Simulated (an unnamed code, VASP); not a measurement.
## HfZrTe2Se2: VASP beside the unnamed code

```
CELL_PARAMETERS angstrom
3.81008 0.00000 0.00000
-1.90504 3.29962 0.00000
0.00000 0.00000 24.39673
ATOMIC_POSITIONS crystal
Zr 0.00000 0.00000 0.24978
Se 0.33333 0.66667 0.31511
Se 0.66667 0.33333 0.18445
Hf 0.16667 0.66667 0.54360
Te 0.50000 0.33333 0.61962
Te 0.50000 0.33333 0.46759
```

Alike in both runs: task single point; functional PBE; dispersion D3(BJ); k mesh 9 × 9 × 1; occupations gaussian, width 0.05 eV; no spin polarisation.

```csv
,VASP,unnamed code
version,VASP 6.6.1,unnamed code
potentials or method,"VASP PAW PBE potentials, release 64 (Zr_sv, Se, Hf_pv, Te), cutoff 400 eV","scalar-relativistic, plane waves, PAW"
valence electrons in the cell,46,102
```

The unnamed code gave:

| Item | Value |
| --- | --- |
| gap on the k mesh at the Fermi level (eV) | 0.11 |
| least direct gap on the mesh (eV) | 0.52 |
| rms of the force components (eV/Å) | 0.104 |

**Question.** Estimate VASP's values.

**Answer.** gap on the k mesh at the Fermi level (eV): 0.11; least direct gap on the mesh (eV): 0.53; rms of the force components (eV/Å): 0.096.

Atom by atom the forces differ by 0.008 eV/Å (rms over components). VASP's potentials hold 46 valence electrons a cell and the unnamed code's 102, so a difference there can come from the potentials and not from the codes.

Spin-orbit coupling is off throughout.

Cost of the runs:

- unnamed code: 49 s of wall time on 1 thread of an Intel Xeon 6975P-C (Granite Rapids), started by `dft run input.yaml --threads 1 --pin off --max-ram 3072MiB --backend cpu --events-out ev --progress --plain --runs-dir out`.

Each run was timed once on a shared host, so it is rough. A time includes anything else that the run computed. The unnamed code was a development build. These times show the scale of the cost.
